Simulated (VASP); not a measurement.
# Si2Sn (C2/m) in VASP: single point with PBE

Aim: the single point of Si2Sn with PBE.

Everything below comes from runs of VASP 6.6.1. Logs are shortened: lines on timing, memory, paths and dates and some standing lists are left out, and cuts for length are marked.

**1. The cell of the first run**

It takes space group C2/m (No. 12, monoclinic). The conventional cell has a = 5.354 Å, b = 4.634 Å, c = 5.363 Å, α = 90.00°, β = 111.22°, γ = 90.00°. Within 3.3 Å of Si (site symmetry m) lie 4 Si at 2.46 to 3.10 Å and 4 Sn at 2.89 to 3.18 Å. Sn (site symmetry 2/m) has 10 Si at 2.89 to 3.84 Å and 4 Sn at 3.54 Å within 3.9 Å.

The cell was generated, and may not be a known phase.

**2. Single point, PBE**

INCAR

```
SYSTEM = Si2Sn
ALGO = Normal
EDIFF = 1E-6
ENCUT = 500
GGA = PE
GGA_COMPAT = .FALSE.
ISIF = 2
ISMEAR = 0
LASPH = .TRUE.
LCHARG = .FALSE.
LREAL = .FALSE.
LWAVE = .FALSE.
NBANDS = 18
NELM = 120
PREC = Accurate
SIGMA = 0.2
```

KPOINTS

```
k-points
0
G
  5 5 5
  0 0 0
```

POSCAR

```
Si2Sn
1.0
    2.6439922950     -2.3167714872     -0.4191359521
    2.6439922950      2.3167714872     -0.4191359521
   -1.1347598102      0.0000000000      5.2411856077
Si Sn
2 1
Direct
    0.2469485513      0.2469485513      0.5766777005
    0.7530514487      0.7530514487      0.4233222995
    0.0000000000      0.0000000000      0.0000000000
```

Potentials or basis: VASP PAW PBE potentials, release 64 (Si, Sn_d).

The run is started by

```
> cat potpaw_PBE.64/Si/POTCAR potpaw_PBE.64/Sn_d/POTCAR > POTCAR
> mpirun -np 1 vasp_std > vasp.out
```

OUTCAR:

```text
SYSTEM = Si2Sn
   EDIFF = 1E-6
   ENCUT = 500
   GGA = PE
   ISIF = 2
   ISMEAR = 0
   LASPH = .TRUE.
   LREAL = .FALSE.
   NELM = 120
   PREC = Accurate

 ion  position               nearest neighbor table
   1  0.247  0.247  0.577-   2 2.46   2 2.46   2 2.47   3 2.89   3 3.01   2 3.10   3 3.18   3 3.18

   2  0.753  0.753  0.423-   1 2.46   1 2.46   1 2.47   3 2.89   3 3.01   1 3.10   3 3.18   3 3.18

   3  0.000  0.000  0.000-   1 2.89   2 2.89   2 3.01   1 3.01   2 3.18   2 3.18   1 3.18   1 3.18

  LATTYP: Found a base centered monoclinic cell.
 ALAT       =     5.3540153912
 B/A-ratio  =     0.8654332563
 C/A-ratio  =     1.0016073606
 COS(beta)  =    -0.3620190707

  Lattice vectors:

 A1 = (   2.6439922950,  -2.3167714872,  -0.4191359521)
 A2 = (   2.6439922950,   2.3167714872,  -0.4191359521)
 A3 = (  -1.1347598102,   0.0000000000,   5.2411856077)

Analysis of symmetry for initial positions (statically):
=====================================================================
 Subroutine PRICEL returns:
 Original cell was already a primitive cell.

 Routine SETGRP: Setting up the symmetry group for a
 base centered monoclinic supercell.

 Subroutine GETGRP returns: Found  4 space group operations
 (whereof  4 operations were pure point group operations)
 out of a pool of  4 trial point group operations.

The static configuration has the point symmetry C_2h.

Analysis of symmetry for dynamics (positions and initial velocities):
=====================================================================
 Subroutine PRICEL returns:
 Original cell was already a primitive cell.

 Routine SETGRP: Setting up the symmetry group for a
 base centered monoclinic supercell.

 Subroutine GETGRP returns: Found  4 space group operations
 (whereof  4 operations were pure point group operations)
 out of a pool of  4 trial point group operations.

The dynamic configuration has the point symmetry C_2h.

 Subroutine INISYM returns: Found  4 space group operations
 (whereof  4 operations are pure point group operations),
 and found     1 'primitive' translations

----------------------------------------------------------------------------------------

                                     Primitive cell

  volume of cell :      62.0062
[... 87 lines left out ...]
   LSORBIT =      F    spin-orbit coupling
   LASPH  =      T    aspherical Exc in radial PAW
   ENCUT  =  500.0 eV  36.75 Ry    6.06 a.u.   6.45  6.45  9.78*2*pi/ulx,y,z
   NELM   =    120;   NELMIN=  2; NELMDL= -5     # of ELM steps
   EDIFF  = 0.1E-05   stopping-criterion for ELM
   LREAL  =      F    real-space projection
   EDIFFG = 0.1E-04   stopping-criterion for IOM
   NSW    =      0    number of steps for IOM
   IBRION =     -1    ionic relax: 0-MD 1-quasi-New 2-CG
   NFREE  =      0    steps in history (QN), initial steepest desc. (CG)
   ISIF   =      2    stress and relaxation
   ISYM   =      2    0-nonsym 1-usesym 2-fastsym
   POTIM  = 0.5000    time-step for ionic-motion
   TEBEG  =    0.0;   TEEND  =   0.0 temperature during run
   PSTRESS=    0.0 pullay stress
   NELECT =      22.0000    total number of electrons
   NUPDOWN=      -1.0000    fix difference up-down
   EMIN   =  10.00;   EMAX   =-10.00  energy-range for DOS
   EFERMI =   0.00;   METHOD = LEGACY
   ISMEAR =     0;   SIGMA  =   0.20  broadening in eV -4-tet -1-fermi 0-gaus
   EFERMI_NEDOS =   21; number of points for ismear=-14 and -15
   IALGO  =     38    algorithm
   IMIX   =      4    mixing-type and parameters
     AMIX     =   0.40;   BMIX     =  1.00
     AMIX_MAG =   1.60;   BMIX_MAG =  1.00
  volume/ion in A,a.u.               =      20.67       139.48
  Fermi-wavevector in a.u.,A,eV,Ry     =   1.158966  2.190128 18.275367  1.343202
  Thomas-Fermi vector in A             =   2.295563
   LORBIT       =      0    0 simple, 1 ext, 2 COOP (PROOUT), +10 PAW based schemes
   GGA     = PE    functional components
   LHFCALC =     F    Hartree Fock is set to
   AEXX    =    0.0000 exact exchange contribution
   IVDW    =     0    specifies the selected vdW correction
   LEPSILON=     F    determine dielectric tensor
   LRPA    =     F    only Hartree local field effects (RPA)
 non-spin polarized calculation
 Gauss-broadening in eV      SIGMA  =   0.20
  energy-cutoff  :      500.00
  volume of cell :       62.01
 maximum number of plane-waves:      1602
 NGX is ok and might be reduce to    28

 number of electron      21.9999998 magnetization

 Free energy of the ion-electron system (eV)
  ---------------------------------------------------
  ext. energy  EPLUGINS =         0.00000000
  ---------------------------------------------------
  free energy    TOTEN  =       -13.37707275 eV

  energy without entropy =      -13.35291628  energy(sigma->0) =      -13.36499451

 E-fermi :   7.6427     XC(G=0): -10.3246

 val. band max:        7.5720749286   @ k =   0.4000   0.4000   0.2000
 cond. band min:       7.7255949329   @ k =  -0.4000   0.2000  -0.0000
 fundamental gap:      0.1535200044
 Fermi energy:         7.6426579644

 k-point     1 :       0.0000    0.0000    0.0000
  band No.  band energies     occupation
      1     -13.8354      2.00000
      2     -13.7935      2.00000
      3     -13.7443      2.00000
      4     -13.7410      2.00000
      5     -13.7287      2.00000
      6      -4.5646      2.00000
[... 481 lines left out ...]
      5     -13.7407      2.00000
      6      -3.7628      2.00000
[... 10 lines left out ...]
     17      14.8803      0.00000
     18      16.5768      0.00000

 [... further k-points ...]

------------------------ aborting loop because EDIFF is reached ----------------------------------------

  FORCE on cell =-STRESS in cart. coord.  units (eV):
  Direction    XX          YY          ZZ          XY          YZ          ZX
  --------------------------------------------------------------------------------------
  -------------------------------------------------------------------------------------
  Total        0.1063688     -0.0190412      0.0229805      0.0000000      0.0000000      0.0671323
  in kB        2.7484606     -0.4920062      0.5937934      0.0000000      0.0000000      1.7346305
  external PRESSURE =       0.9500826 kB  Pullay stress =       0.0000000 kB

 VOLUME and BASIS-vectors are now :
 -----------------------------------------------------------------------------
  energy-cutoff  :      500.00
  volume of cell :       62.01
      direct lattice vectors                 reciprocal lattice vectors
     2.643992295 -2.316771487 -0.419135952     0.195829159 -0.215817573  0.042398624
     2.643992295  2.316771487 -0.419135952     0.195829159  0.215817573  0.042398624
    -1.134759810  0.000000000  5.241185608     0.031320792  0.000000000  0.197577734

 POSITION                                       TOTAL-FORCE (eV/Angst)
 -----------------------------------------------------------------------------------
      0.65147      0.00000      2.81546         0.070172      0.000000      0.005624
      3.50176      0.00000      1.58745        -0.070172      0.000000     -0.005624
      0.00000      0.00000      0.00000        -0.000000      0.000000      0.000000
 -----------------------------------------------------------------------------------
    total drift:                               -0.000000      0.000000      0.000000

  FREE ENERGIE OF THE ION-ELECTRON SYSTEM (eV)
  ---------------------------------------------------
  free  energy   TOTEN  =       -13.3770727499 eV

  energy  without entropy=      -13.3529162759  energy(sigma->0) =      -13.36499451
```

OSZICAR:

```text
N       E                     dE             d eps       ncg     rms          rms(c)
DAV:   1     0.124521515479E+03    0.12452E+03   -0.10160E+04  1432   0.140E+03
DAV:   2    -0.276108651396E+01   -0.12728E+03   -0.12352E+03  1494   0.334E+02
DAV:   3    -0.134672365664E+02   -0.10706E+02   -0.10523E+02  1782   0.855E+01
DAV:   4    -0.137405027865E+02   -0.27327E+00   -0.27294E+00  1710   0.136E+01
DAV:   5    -0.137490656680E+02   -0.85629E-02   -0.85621E-02  1934   0.246E+00    0.418E+00
DAV:   6    -0.133990304804E+02    0.35004E+00   -0.71105E-01  1772   0.575E+00    0.226E+00
DAV:   7    -0.133802082438E+02    0.18822E-01   -0.16954E-01  1680   0.199E+00    0.857E-01
DAV:   8    -0.133794860080E+02    0.72224E-03   -0.45211E-02  1684   0.140E+00    0.250E-01
DAV:   9    -0.133773906103E+02    0.20954E-02   -0.17066E-02  1902   0.865E-01    0.122E-01
DAV:  10    -0.133770943061E+02    0.29630E-03   -0.13266E-03  1612   0.237E-01    0.722E-02
DAV:  11    -0.133770875925E+02    0.67136E-05   -0.45377E-04  1794   0.152E-01    0.324E-02
DAV:  12    -0.133770724802E+02    0.15112E-04   -0.10961E-04  1586   0.619E-02    0.199E-02
DAV:  13    -0.133770727499E+02   -0.26973E-06   -0.38419E-06  1604   0.112E-02
   1 F= -.13377073E+02 E0= -.13364995E+02  d E =-.241565E-01
```

Wall time 25 s (1 thread of Intel Xeon 8481C, shared host); peak memory 0.2 GiB.

What came out:

```
Free energy            : -13.3771 eV
Pressure               : 0.1 GPa
Largest force          : 0.070 eV/Å
Band gap on the k mesh : zero (bands 11 and 12 overlap by 2.78 eV)
```

Forces on the atoms (eV/Å):
```
Si   0.070  0.000  0.006
Si  -0.070  0.000 -0.006
Sn   0.000  0.000  0.000
```

Caveat: the k points lie up to 0.37 Å⁻¹ apart, too coarse for converged energies and pressures of a metal; spin-orbit coupling is left out, which moves the levels of the heavy elements.

The gap in the log of VASP goes by the Fermi energy; the results here count the filled bands.